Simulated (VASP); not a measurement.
Wanted: the native input for a VASP 6.6.1 run.

```yaml
Task: single point
Functional: PBE
Dispersion: D3(BJ)
Potentials_or_basis: VASP PAW PBE potentials, release 64 (H, C, Cl)
Cutoff: 520 eV
k_mesh: 2 × 2 × 4
Occupations: gaussian, width 0.02 eV
Spin: no spin polarisation
Dipole_correction: no
Further_INCAR_settings: LREAL = Auto; ALGO = Normal; EDIFF = 1e-06; NBANDS = 110
```

The structure of HC2Cl5 lies in POSCAR:

```
HC2Cl5
1.0
   10.4654319413      0.0000000000      0.0000000000
    0.0000000000     10.7320623179      0.0000000000
    0.0000000000      0.0000000000      6.2510481608
H C Cl
4 8 20
Direct
    0.2601849576      0.2500000000      0.8253278800
    0.2398150424      0.7500000000      0.3253278800
    0.7601849576      0.2500000000      0.6746721200
    0.7398150424      0.7500000000      0.1746721200
    0.0543359369      0.2500000000      0.8364207729
    0.4456640631      0.7500000000      0.3364207729
    0.5543359369      0.2500000000      0.6635792271
    0.9456640631      0.7500000000      0.1635792271
    0.1862766840      0.2500000000      0.9494664085
    0.3137233160      0.7500000000      0.4494664085
    0.6862766840      0.2500000000      0.5505335915
    0.8137233160      0.7500000000      0.0505335915
    0.0457068683      0.3848768850      0.6700229818
    0.4542931317      0.6151231150      0.1700229818
    0.5457068683      0.1151231150      0.8299770182
    0.9542931317      0.8848768850      0.3299770182
    0.9542931317      0.6151231150      0.3299770182
    0.5457068683      0.3848768850      0.8299770182
    0.4542931317      0.8848768850      0.1700229818
    0.0457068683      0.1151231150      0.6700229818
    0.9262875440      0.2500000000      0.0226255507
    0.5737124560      0.7500000000      0.5226255507
    0.4262875440      0.2500000000      0.4773744493
    0.0737124560      0.7500000000      0.9773744493
    0.2074690366      0.1138681677      0.1068984669
    0.2925309634      0.8861318323      0.6068984669
    0.7074690366      0.3861318323      0.3931015331
    0.7925309634      0.6138681677      0.8931015331
    0.7925309634      0.8861318323      0.8931015331
    0.7074690366      0.1138681677      0.3931015331
    0.2925309634      0.6138681677      0.6068984669
    0.2074690366      0.3861318323      0.1068984669
```

One way to write it, as run:

INCAR

```
SYSTEM = HC2Cl5
  ALGO = Normal
  EDIFF = 1E-6
  ENCUT = 520
  GGA = PE
  ISIF = 2
  ISMEAR = 0
  IVDW = 12
  LASPH = .TRUE.
  LCHARG = .TRUE.
  LELF = .TRUE.
  LREAL = Auto
  LUSENCCL = .FALSE.
  LVHAR = .TRUE.
  LWAVE = .FALSE.
  NBANDS = 110
  NELM = 80
  PREC = Accurate
  SIGMA = 0.02
```

KPOINTS

```
k-points
0
G
  2 2 4
  0 0 0
```

Potentials or basis: VASP PAW PBE potentials, release 64 (H, C, Cl).

The run is started by

```console
$ cat potpaw_PBE.64/H/POTCAR potpaw_PBE.64/C/POTCAR potpaw_PBE.64/Cl/POTCAR > POTCAR
$ mpirun -np 1 vasp_std > vasp.out
```

It gave:

```
Pressure                   : -0.3 GPa
Largest force              : 0.141 eV/Å
Band gap on the k mesh     : 4.49 eV
Dispersion energy per atom : -0.121 eV
```

Wall time 3.1 min on 1 × NVIDIA H100 80GB with 1 thread of Intel(R) Xeon(R) Platinum 8481C CPU @ 2.70GHz (Sapphire Rapids), on a shared host, peak memory 1.8 GiB.
